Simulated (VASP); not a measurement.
# Cs (Im-3m) in VASP: notebook

Cs is run at these levels: r2SCAN; tasks: single point.

Program: VASP 6.6.1. These are calculated values, not measurements. Logs are shortened: lines on timing, memory, paths and dates and some standing lists are left out, and cuts for length are marked.

### Step 1. The cell of the first run

It takes space group Im-3m (No. 229, cubic). Conventional cell: a = 6.270 Å, b = 6.270 Å, c = 6.270 Å, α = 90.00°, β = 90.00°, γ = 90.00°.

### Step 2. Single point, r2SCAN

POSCAR reads:

```
Cs
1.0
   -3.1348857123      3.1348857123      3.1348857123
    3.1348857123     -3.1348857123      3.1348857123
    3.1348857123      3.1348857123     -3.1348857123
Cs
1
Direct
    0.0000000000      0.0000000000      0.0000000000
```

INCAR.step1 reads:

```
SYSTEM = Cs
PREC = Accurate ; ENCUT = 520
ISMEAR = 1 ; SIGMA = 0.01
LREAL = .False. ; LASPH = .True.
NELM = 100 ; NBANDS = 10
GGA = PE ; ALGO = Normal
EDIFF = 1E-4 ; LWAVE = .True.
LCHARG = .False.
```

INCAR.step2 reads:

```
SYSTEM = Cs
PREC = Accurate ; ENCUT = 520
EDIFF = 1E-6 ; ISMEAR = 1
SIGMA = 0.01 ; LREAL = .False.
LASPH = .True. ; NELM = 100
ALGO = Normal ; ISIF = 2
LWAVE = .False. ; LCHARG = .False.
METAGGA = R2SCAN ; LMIXTAU = .True.
NBANDS = 10 ; ISTART = 1
```

KPOINTS reads:

```
regular mesh
0
Gamma
  7 7 7
  0 0 0
```

Potentials or basis: VASP PAW PBE potentials, release 64 (Cs_sv).

Started as:

```bash
$ cat potpaw_PBE.64/Cs_sv/POTCAR > POTCAR
$ cp INCAR.step1 INCAR
$ mpirun -np 1 vasp_std > vasp.out
$ cp INCAR.step2 INCAR
$ mpirun -np 1 vasp_std > vasp.out
```

OUTCAR:

```text
SYSTEM = Cs
   PREC = Accurate
   ENCUT = 520
   EDIFF = 1E-6
   ISMEAR = 1
   LREAL = .False.
   LASPH = .True.
   NELM = 100
   ISIF = 2
   METAGGA = R2SCAN
   ISTART = 1

 ion  position               nearest neighbor table
   1  0.000  0.000  0.000-

  LATTYP: Found a body centered cubic cell.
 ALAT       =     6.2697714246

  Lattice vectors:

 A1 = (  -3.1348857123,   3.1348857123,   3.1348857123)
 A2 = (   3.1348857123,  -3.1348857123,   3.1348857123)
 A3 = (   3.1348857123,   3.1348857123,  -3.1348857123)

Analysis of symmetry for initial positions (statically):
=====================================================================
 Subroutine PRICEL returns:
 Original cell was already a primitive cell.

 Routine SETGRP: Setting up the symmetry group for a
 body centered cubic supercell.

 Subroutine GETGRP returns: Found 48 space group operations
 (whereof 48 operations were pure point group operations)
 out of a pool of 48 trial point group operations.

The static configuration has the point symmetry O_h .

Analysis of symmetry for dynamics (positions and initial velocities):
=====================================================================
 Subroutine PRICEL returns:
 Original cell was already a primitive cell.

 Routine SETGRP: Setting up the symmetry group for a
 body centered cubic supercell.

 Subroutine GETGRP returns: Found 48 space group operations
 (whereof 48 operations were pure point group operations)
 out of a pool of 48 trial point group operations.

The dynamic configuration has the point symmetry O_h .

 Subroutine INISYM returns: Found 48 space group operations
 (whereof 48 operations are pure point group operations),
 and found     1 'primitive' translations

----------------------------------------------------------------------------------------

                                     Primitive cell

  volume of cell :     123.2325

  direct lattice vectors                    reciprocal lattice vectors
    -3.134885712  3.134885712  3.134885712     0.000000000  0.159495448  0.159495448
     3.134885712 -3.134885712  3.134885712     0.159495448  0.000000000  0.159495448
     3.134885712  3.134885712 -3.134885712     0.159495448  0.159495448  0.000000000

  length of vectors
     5.429781330  5.429781330  5.429781330     0.225560625  0.225560625  0.225560625

  position of ions in fractional coordinates (direct lattice)
     0.000000000  0.000000000  0.000000000
[... 74 lines left out ...]
   NSW    =      0    number of steps for IOM
   IBRION =     -1    ionic relax: 0-MD 1-quasi-New 2-CG
   NFREE  =      0    steps in history (QN), initial steepest desc. (CG)
   ISIF   =      2    stress and relaxation
   ISYM   =      2    0-nonsym 1-usesym 2-fastsym
   POTIM  = 0.5000    time-step for ionic-motion
   TEBEG  =    0.0;   TEEND  =   0.0 temperature during run
   PSTRESS=    0.0 pullay stress
   NELECT =       9.0000    total number of electrons
   NUPDOWN=      -1.0000    fix difference up-down
   EMIN   =  10.00;   EMAX   =-10.00  energy-range for DOS
   EFERMI =   0.00;   METHOD = LEGACY
   ISMEAR =     1;   SIGMA  =   0.01  broadening in eV -4-tet -1-fermi 0-gaus
   EFERMI_NEDOS =   21; number of points for ismear=-14 and -15
   IALGO  =     38    algorithm
   IMIX   =      4    mixing-type and parameters
     AMIX     =   0.40;   BMIX     =  1.00
     AMIX_MAG =   1.60;   BMIX_MAG =  1.00
  volume/ion in A,a.u.               =     123.23       831.61
  Fermi-wavevector in a.u.,A,eV,Ry     =   0.684301  1.293142  6.371174  0.468268
  Thomas-Fermi vector in A             =   1.763915
   LORBIT       =      0    0 simple, 1 ext, 2 COOP (PROOUT), +10 PAW based schemes
   METAGGA = R2SCAN    functional components
   LHFCALC =     F    Hartree Fock is set to
   AEXX    =    0.0000 exact exchange contribution
   IVDW    =     0    specifies the selected vdW correction
   LEPSILON=     F    determine dielectric tensor
   LRPA    =     F    only Hartree local field effects (RPA)
 non-spin polarized calculation
 Methfessel and Paxton  Order N= 1 SIGMA  =   0.01
  energy-cutoff  :      520.00
  volume of cell :      123.23
 maximum number of plane-waves:      3337
   NGX = 21   NGY = 21   NGZ = 21

 number of electron       8.9999999 magnetization

 Free energy of the ion-electron system (eV)
  ---------------------------------------------------
  ext. energy  EPLUGINS =         0.00000000
  ---------------------------------------------------
  free energy    TOTEN  =       -25.02052691 eV

  energy without entropy =      -25.02039207  energy(sigma->0) =      -25.02048196

 E-fermi :   0.3454     XC(G=0):  -5.4578

 val. band max:        0.3419595460   @ k =  -0.2857   0.4286   0.1429
 cond. band min:       0.4547264515   @ k =  -0.4286   0.4286   0.1429
 fundamental gap:      0.1127669055
 Fermi energy:         0.3453697481

 k-point     1 :       0.0000    0.0000    0.0000
  band No.  band energies     occupation
      1     -24.4612      2.00000
      2     -10.8365      2.00000
      3     -10.8365      2.00000
      4     -10.8365      2.00000
      5      -1.3377      2.00000
      6       3.1448      0.00000
      7       3.1448      0.00000
      8       3.1448      0.00000
      9       3.9741      0.00000
     10       3.9741      0.00000
[... 235 lines left out ...]
 k-point    20 :      -0.4286    0.4286    0.4286
  band No.  band energies     occupation
      1     -24.4523      2.00000
      2     -10.9136      2.00000
      3     -10.9097      2.00000
      4     -10.9097      2.00000
      5       1.0311      0.00000
      6       1.1599      0.00000
      7       3.2273      0.00000
      8       3.2879      0.00000
      9       3.2879      0.00000
     10       4.8563      0.00000

------------------------ aborting loop because EDIFF is reached ----------------------------------------

  FORCE on cell =-STRESS in cart. coord.  units (eV):
  Direction    XX          YY          ZZ          XY          YZ          ZX
  --------------------------------------------------------------------------------------
  -------------------------------------------------------------------------------------
  Total       -0.0057382     -0.0057382     -0.0057382      0.0000000     -0.0000000     -0.0000000
  in kB       -0.0746036     -0.0746036     -0.0746036      0.0000000     -0.0000000     -0.0000000
  external PRESSURE =      -0.0746036 kB  Pullay stress =       0.0000000 kB

 VOLUME and BASIS-vectors are now :
 -----------------------------------------------------------------------------
  energy-cutoff  :      520.00
  volume of cell :      123.23
      direct lattice vectors                 reciprocal lattice vectors
    -3.134885712  3.134885712  3.134885712     0.000000000  0.159495448  0.159495448
     3.134885712 -3.134885712  3.134885712     0.159495448  0.000000000  0.159495448
     3.134885712  3.134885712 -3.134885712     0.159495448  0.159495448  0.000000000

 POSITION                                       TOTAL-FORCE (eV/Angst)
 -----------------------------------------------------------------------------------
      0.00000      0.00000      0.00000         0.000000      0.000000      0.000000
 -----------------------------------------------------------------------------------
    total drift:                               -0.000000      0.000000     -0.000000

  FREE ENERGIE OF THE ION-ELECTRON SYSTEM (eV)
  ---------------------------------------------------
  free  energy   TOTEN  =       -25.0205269125 eV

  energy  without entropy=      -25.0203920679  energy(sigma->0) =      -25.02048196
```

OUTCAR.step1:

```text
SYSTEM = Cs
   PREC = Accurate
   ENCUT = 520
   ISMEAR = 1
   LREAL = .False.
   LASPH = .True.
   NELM = 100
[... 469 lines left out ...]
 -----------------------------------------------------------------------------------
      0.00000      0.00000      0.00000         0.000000      0.000000     -0.000000
 -----------------------------------------------------------------------------------
    total drift:                               -0.000000      0.000000     -0.000000

  FREE ENERGIE OF THE ION-ELECTRON SYSTEM (eV)
  ---------------------------------------------------
  free  energy   TOTEN  =        -0.8495041981 eV

  energy  without entropy=       -0.8493693535  energy(sigma->0) =       -0.84945925
```

Wall time 59 s (1 thread of Intel Xeon 8481C, shared host); peak memory 0.26 GiB.

What came out:

```
Free energy            : -25.0205 eV
Pressure               : 0.0 GPa
Band gap on the k mesh : zero (an odd number of electrons rules out a gap without spin polarisation)
```

Levels at points of the mesh, in eV from the Fermi level:
```
           k point  band 2  band 3  band 4  band 5  band 6  band 7  band 8  band 9
(0.00, 0.00, 0.00)  -11.18  -11.18  -11.18   -1.68    2.80    2.80    2.80    3.63
```

Caveat: the PAW data sets were made with another functional, which shifts forces and pressure a little; spin-orbit coupling is left out, which moves the levels of the heavy elements.

### Step 3. Single point, r2SCAN

POSCAR is that of step 2.

INCAR.step1 reads:

```
  PREC = Accurate
  ENCUT = 520
  ISMEAR = 0
  SIGMA = 1.0
  LREAL = F
  LASPH = T
  NELM = 60
  NBANDS = 10
  GGA = PE
  ALGO = Normal
  EDIFF = 1E-4
  LWAVE = T
  LCHARG = F
```

INCAR.step2 reads:

```
  PREC = Accurate
  ENCUT = 520
  EDIFF = 1E-6
  ISMEAR = 0
  SIGMA = 1.0
  LREAL = F
  LASPH = T
  NELM = 60
  ALGO = Normal
  ISIF = 2
  LWAVE = F
  LCHARG = T
  METAGGA = R2SCAN
  LMIXTAU = T
  LELF = T
  LVHAR = T
  NBANDS = 10
  ISTART = 1
```

KPOINTS reads:

```
regular mesh
0
Gamma
  7 7 7
```

Potentials or basis: VASP PAW PBE potentials, release 64 (Cs_sv).

Started as:

```bash
$ cat potpaw_PBE.64/Cs_sv/POTCAR > POTCAR
$ cp INCAR.step1 INCAR
$ mpirun -np 1 vasp_std > vasp.out
$ cp INCAR.step2 INCAR
$ mpirun -np 1 vasp_std > vasp.out
```

OUTCAR:

```text
PREC = Accurate
   ENCUT = 520
   EDIFF = 1E-6
   ISMEAR = 0
   LREAL = F
   LASPH = T
   NELM = 60
   ISIF = 2
   METAGGA = R2SCAN
   ISTART = 1

 ion  position               nearest neighbor table
   1  0.000  0.000  0.000-

  LATTYP: Found a body centered cubic cell.
 ALAT       =     6.2697714246

  Lattice vectors:

 A1 = (  -3.1348857123,   3.1348857123,   3.1348857123)
 A2 = (   3.1348857123,  -3.1348857123,   3.1348857123)
 A3 = (   3.1348857123,   3.1348857123,  -3.1348857123)

Analysis of symmetry for initial positions (statically):
=====================================================================
 Subroutine PRICEL returns:
 Original cell was already a primitive cell.

 Routine SETGRP: Setting up the symmetry group for a
 body centered cubic supercell.

 Subroutine GETGRP returns: Found 48 space group operations
 (whereof 48 operations were pure point group operations)
 out of a pool of 48 trial point group operations.

The static configuration has the point symmetry O_h .

Analysis of symmetry for dynamics (positions and initial velocities):
=====================================================================
 Subroutine PRICEL returns:
 Original cell was already a primitive cell.

 Routine SETGRP: Setting up the symmetry group for a
 body centered cubic supercell.

 Subroutine GETGRP returns: Found 48 space group operations
 (whereof 48 operations were pure point group operations)
 out of a pool of 48 trial point group operations.

The dynamic configuration has the point symmetry O_h .

 Subroutine INISYM returns: Found 48 space group operations
 (whereof 48 operations are pure point group operations),
 and found     1 'primitive' translations

----------------------------------------------------------------------------------------

                                     Primitive cell

  volume of cell :     123.2325
[... 104 lines left out ...]
  Fermi-wavevector in a.u.,A,eV,Ry     =   0.684301  1.293142  6.371174  0.468268
  Thomas-Fermi vector in A             =   1.763915
   LORBIT       =      0    0 simple, 1 ext, 2 COOP (PROOUT), +10 PAW based schemes
   METAGGA = R2SCAN    functional components
   LHFCALC =     F    Hartree Fock is set to
   AEXX    =    0.0000 exact exchange contribution
   IVDW    =     0    specifies the selected vdW correction
   LEPSILON=     F    determine dielectric tensor
   LRPA    =     F    only Hartree local field effects (RPA)
 non-spin polarized calculation
 Gauss-broadening in eV      SIGMA  =   1.00
  energy-cutoff  :      520.00
  volume of cell :      123.23
 maximum number of plane-waves:      3337
   NGX = 21   NGY = 21   NGZ = 21

 number of electron       8.9999999 magnetization

 Free energy of the ion-electron system (eV)
  ---------------------------------------------------
  ext. energy  EPLUGINS =         0.00000000
  ---------------------------------------------------
  free energy    TOTEN  =       -25.29915639 eV

  energy without entropy =      -24.75455474  energy(sigma->0) =      -25.02685557

 E-fermi :   0.2120     XC(G=0):  -5.4360

 val. band max:        0.1997882199   @ k =  -0.2857   0.2857   0.2857
 cond. band min:       0.2935761810   @ k =   0.4286   0.0000   0.0000
 fundamental gap:      0.0937879611
 Fermi energy:         0.2119856349

 k-point     1 :       0.0000    0.0000    0.0000
  band No.  band energies     occupation
      1     -24.4433      2.00000
      2     -10.8229      2.00000
      3     -10.8229      2.00000
      4     -10.8229      2.00000
      5      -1.3141      1.96909
      6       3.1573      0.00003
      7       3.1573      0.00003
      8       3.1574      0.00003
      9       3.9647      0.00000
     10       3.9647      0.00000
[... 235 lines left out ...]
 k-point    20 :      -0.4286    0.4286    0.4286
  band No.  band energies     occupation
      1     -24.4346      2.00000
      2     -10.8987      2.00000
      3     -10.8949      2.00000
      4     -10.8949      2.00000
      5       1.0280      0.24847
      6       1.1533      0.18310
      7       3.2512      0.00002
      8       3.3167      0.00001
      9       3.3167      0.00001
     10       4.8505      0.00000

------------------------ aborting loop because EDIFF is reached ----------------------------------------

  FORCE on cell =-STRESS in cart. coord.  units (eV):
  Direction    XX          YY          ZZ          XY          YZ          ZX
  --------------------------------------------------------------------------------------
  -------------------------------------------------------------------------------------
  Total        0.0246789      0.0246789      0.0246789     -0.0000000     -0.0000000      0.0000000
  in kB        0.3208568      0.3208568      0.3208568     -0.0000000     -0.0000000      0.0000000
  external PRESSURE =       0.3208568 kB  Pullay stress =       0.0000000 kB

 VOLUME and BASIS-vectors are now :
 -----------------------------------------------------------------------------
  energy-cutoff  :      520.00
  volume of cell :      123.23
      direct lattice vectors                 reciprocal lattice vectors
    -3.134885712  3.134885712  3.134885712     0.000000000  0.159495448  0.159495448
     3.134885712 -3.134885712  3.134885712     0.159495448  0.000000000  0.159495448
     3.134885712  3.134885712 -3.134885712     0.159495448  0.159495448  0.000000000

 POSITION                                       TOTAL-FORCE (eV/Angst)
 -----------------------------------------------------------------------------------
      0.00000      0.00000      0.00000         0.000000      0.000000     -0.000000
 -----------------------------------------------------------------------------------
    total drift:                               -0.000000     -0.000000     -0.000000

  FREE ENERGIE OF THE ION-ELECTRON SYSTEM (eV)
  ---------------------------------------------------
  free  energy   TOTEN  =       -25.2991563923 eV

  energy  without entropy=      -24.7545547435  energy(sigma->0) =      -25.02685557
```

OSZICAR.step1:

```text
N       E                     dE             d eps       ncg     rms          rms(c)
DAV:   1     0.560535322312E+02    0.56054E+02   -0.29141E+03   400   0.626E+02
DAV:   2     0.423678243419E+01   -0.51817E+02   -0.50441E+02   550   0.105E+02
DAV:   3    -0.106353551720E+01   -0.53003E+01   -0.52945E+01   460   0.411E+01
DAV:   4    -0.113819629272E+01   -0.74661E-01   -0.74634E-01   494   0.581E+00
DAV:   5    -0.113863642978E+01   -0.44014E-03   -0.44009E-03   570   0.416E-01    0.133E-01
DAV:   6    -0.113997914106E+01   -0.13427E-02   -0.11088E-03   460   0.160E-01    0.915E-02
DAV:   7    -0.114153437725E+01   -0.15552E-02   -0.32815E-03   444   0.281E-01    0.312E-02
DAV:   8    -0.114161156696E+01   -0.77190E-04   -0.11633E-04   448   0.619E-02
   1 F= -.11416116E+01 E0= -.85849065E+00  d E =-.566242E+00
```

Wall time 1.8 min (1 thread of AMD EPYC 7R13 (Zen 3), shared host); peak memory 0.23 GiB.

What came out:

| Property | Result |
| --- | --- |
| Free energy | -25.2992 eV |
| Pressure | 0.0 GPa |
| Band gap on the k mesh | zero (an odd number of electrons rules out a gap without spin polarisation) |

Caveat: so wide a smearing shifts energies and pressures; the PAW data sets were made with another functional, which shifts forces and pressure a little; spin-orbit coupling is left out, which moves the levels of the heavy elements.

(Continued in part 2 of 2.)

The gap in the log of VASP goes by the Fermi energy; the results here count the filled bands.